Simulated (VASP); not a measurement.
Ru: single point with LDA

Crystal: Ru.

```xyz
1
Lattice="-1.5018 1.5018 1.5018 1.5018 -1.5018 1.5018 1.5018 1.5018 -1.5018" Properties=species:S:1:pos:R:3 pbc="T T T"
Ru    0.0000    0.0000    0.0000
```

This isn't the form of Ru at room conditions, which is hcp.

```
Program                : VASP 6.6.1
Task                   : single point
Functional             : LDA
Potentials or basis    : VASP PAW LDA potentials, release 64 (Ru_pv)
Cutoff                 : 500 eV
k mesh                 : 16 × 16 × 16
Occupations            : fermi-dirac, width 0.15 eV
Spin                   : no spin polarisation
Dipole correction      : no
Further INCAR settings : ALGO = Normal; EDIFF = 1e-06; NBANDS = 13
```

| Item | Value |
| --- | --- |
| Pressure | 0.8 GPa |
| Band gap on the k mesh | zero (bands 7 and 8 overlap by 3.71 eV) |

Levels at points of the mesh, in eV from the Fermi level:
| k point | band 4 | band 5 | band 6 | band 7 | band 8 | band 9 | band 10 | band 11 |
| --- | --- | --- | --- | --- | --- | --- | --- | --- |
| (0.00, 0.00, 0.00) | -8.21 | -2.95 | -2.95 | -2.95 | -0.10 | -0.10 | 10.06 | 17.12 |
| (0.50, 0.00, 0.00) | -6.45 | -4.79 | -0.12 | 0.39 | 1.20 | 2.58 | 10.05 | 10.60 |
| (0.50, 0.50, 0.50) | -6.57 | -6.57 | 1.93 | 1.93 | 1.93 | 9.43 | 9.43 | 9.43 |

Run time: 19 s on 1 thread of Intel Xeon 8481C, with other jobs on the host, peak memory 0.13 GiB.
